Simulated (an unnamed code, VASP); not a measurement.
# NbSnTe4 in VASP and in the unnamed code

Contents of INCAR:

```
SYSTEM = NbSnTe4
PREC = Accurate ; ENCUT = 520
EDIFF = 1E-6 ; ISMEAR = 0
SIGMA = 0.1 ; LREAL = .False.
LASPH = .True. ; NELM = 60
ALGO = Normal ; ISIF = 2
LWAVE = .False. ; LCHARG = .False.
GGA = PE ; NBANDS = 34
```

The input KPOINTS:

```
regular mesh
0
Gamma
  4 4 4
  0 0 0
```

POSCAR

```
NbSnTe4
1.0
    6.6230852500      0.0000000000      0.0000000000
    0.0000000000      6.6230852500      0.0000000000
    0.0000000000      0.0000000000      4.4033989700
Nb Sn Te
1 1 4
Direct
    0.5000000000      0.5000000000      0.5000000000
    0.0000000000      0.0000000000      0.0000000000
    0.5000000000      0.5000000000      0.0000000000
    0.0000000000      0.5000000000      0.0000000000
    0.5000000000      0.0000000000      0.0000000000
    0.0000000000      0.0000000000      0.5000000000
```

Input for the unnamed code:

```yaml
crystal:
  lattice:
    - [6.62308525, 0.0, 0.0]
    - [0.0, 6.62308525, 0.0]
    - [0.0, 0.0, 4.40339897]
  atoms:
    - { symbol: Nb, position: [0.5, 0.5, 0.5] }
    - { symbol: Sn, position: [0.0, 0.0, 0.0] }
    - { symbol: Te, position: [0.5, 0.5, 0.0] }
    - { symbol: Te, position: [0.0, 0.5, 0.0] }
    - { symbol: Te, position: [0.5, 0.0, 0.0] }
    - { symbol: Te, position: [0.0, 0.0, 0.5] }
basis:
  ecutwfc: 420
kpoints:
  mp_grid: { grid: [4, 4, 4] }
hamiltonian:
  xc: pbe
scf:
  occupations: { method: gaussian, width: 0.1 }
  lower_state_search: "off"
output:
  forces: true
  stress: true
  eigenvalues: true
```

Alike in both runs: task single point; functional PBE; k mesh 4 × 4 × 4; occupations gaussian, width 0.1 eV; no spin polarisation.

|  | VASP | unnamed code |
| --- | --- | --- |
| version | VASP 6.6.1 | unnamed code |
| potentials or method | VASP PAW PBE potentials, release 64 (Nb_sv, Sn_d, Te) | scalar-relativistic, plane waves, PAW |
| plane-wave cutoff (eV) | 520 | 420 |
| valence electrons in the cell | 51 | 91 |

```tsv
	VASP	unnamed code	unnamed code less VASP
gap on the k mesh at the Fermi level (eV)	none	none	-
pressure (GPa)	25.4	25.8	+0.40
traceless stress, the component that is largest in VASP (GPa)	53.68	54.46	+0.774
```

A gap of «none» marks a metal or a gap that the smearing closes. With one functional, cell and mesh, what is left measures potentials, basis and numerics. VASP's potentials hold 51 valence electrons a cell and the unnamed code's 91, so a difference there can come from the potentials and not from the codes.

Spin-orbit coupling is off throughout.

How long it took:

|  | VASP | unnamed code |
| --- | --- | --- |
| wall time | not given | 14 s |
| run on | 1 core | 1 thread |
| processor | Intel Xeon 6975P-C (Granite Rapids) | Arm Neoverse V2 |
| launch command | `mpirun -np 1 vasp_std > vasp.out` | `dft run input.yaml --threads 1 --pin off --max-ram 2560MiB --backend cpu --events-out ev --progress --plain --runs-dir out` |

Each time is that of a single run on a host shared with other jobs, which can slow it. A time includes anything else that the run computed. The unnamed code was a development build.
